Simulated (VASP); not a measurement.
Write the native input for VASP 6.6.1 that does the following.

| Property | Result |
| --- | --- |
| Task | single point |
| Functional | r2SCAN |
| Dispersion | D3(BJ) |
| Potentials or basis | VASP PAW PBE potentials, release 64 (Zr_sv, B) |
| Cutoff | 550 eV |
| k mesh | 8 × 8 × 7 |
| Occupations | gaussian, width 0.01 eV |
| Spin | no spin polarisation |
| Dipole correction | no |
| Further INCAR settings | ALGO = Normal; EDIFF = 1e-06; NBANDS = 16 |

Crystal: ZrB2.

```
CELL_PARAMETERS angstrom
3.17000 0.00000 0.00000
-1.58500 2.74530 0.00000
0.00000 0.00000 3.53300
ATOMIC_POSITIONS crystal
Zr 0.00000 0.00000 0.00000
B 0.33333 0.66667 0.50000
B 0.66667 0.33333 0.50000
```

One way to write it, as run:

POSCAR

```
ZrB2
1.0
    3.1700000000      0.0000000000      0.0000000000
   -1.5850000000      2.7453005300      0.0000000000
    0.0000000000      0.0000000000      3.5330000000
Zr B
1 2
Direct
    0.0000000000      0.0000000000      0.0000000000
    0.3333330000      0.6666670000      0.5000000000
    0.6666670000      0.3333330000      0.5000000000
```

INCAR.step1

```
SYSTEM = ZrB2
  ALGO = Normal
  EDIFF = 1E-5
  ENCUT = 550
  GGA = PE
  GGA_COMPAT = .False.
  ISMEAR = 0
  LASPH = .True.
  LCHARG = .False.
  LREAL = .False.
  LWAVE = .True.
  NBANDS = 16
  NELM = 120
  PREC = Accurate
  SIGMA = 0.01
```

INCAR.step2

```
SYSTEM = ZrB2
  ALGO = Normal
  EDIFF = 1E-6
  ENCUT = 550
  GGA_COMPAT = .False.
  ISIF = 2
  ISMEAR = 0
  ISTART = 1
  IVDW = 12
  LASPH = .True.
  LCHARG = .False.
  LMIXTAU = .True.
  LREAL = .False.
  LWAVE = .False.
  METAGGA = R2SCAN
  NBANDS = 16
  NELM = 120
  PREC = Accurate
  SIGMA = 0.01
  VDW_A1 = 0.49484001
  VDW_A2 = 5.73083694
  VDW_S6 = 1.0
  VDW_S8 = 0.78981345
```

KPOINTS

```
k-points
0
Gamma
  8 8 7
  0 0 0
```

Potentials or basis: VASP PAW PBE potentials, release 64 (Zr_sv, B).

Command:

```sh
$ cat potpaw_PBE.64/Zr_sv/POTCAR potpaw_PBE.64/B/POTCAR > POTCAR
$ cp INCAR.step1 INCAR
$ mpirun -np 1 vasp_std > vasp.out
$ cp INCAR.step2 INCAR
$ mpirun -np 1 vasp_std > vasp.out
```

It gave:

```json
{
 "Pressure": "-2.1 GPa",
 "Band gap on the k mesh": "zero (bands 9 and 10 overlap by 0.32 eV)",
 "Dispersion energy per atom": "-0.184 eV"
}
```

Caveat: the PAW data sets were made with another functional, which shifts forces and pressure a little.

Wall time 75 s on 1 thread of Intel Xeon 8481C, with other jobs on the host, peak memory 0.17 GiB.
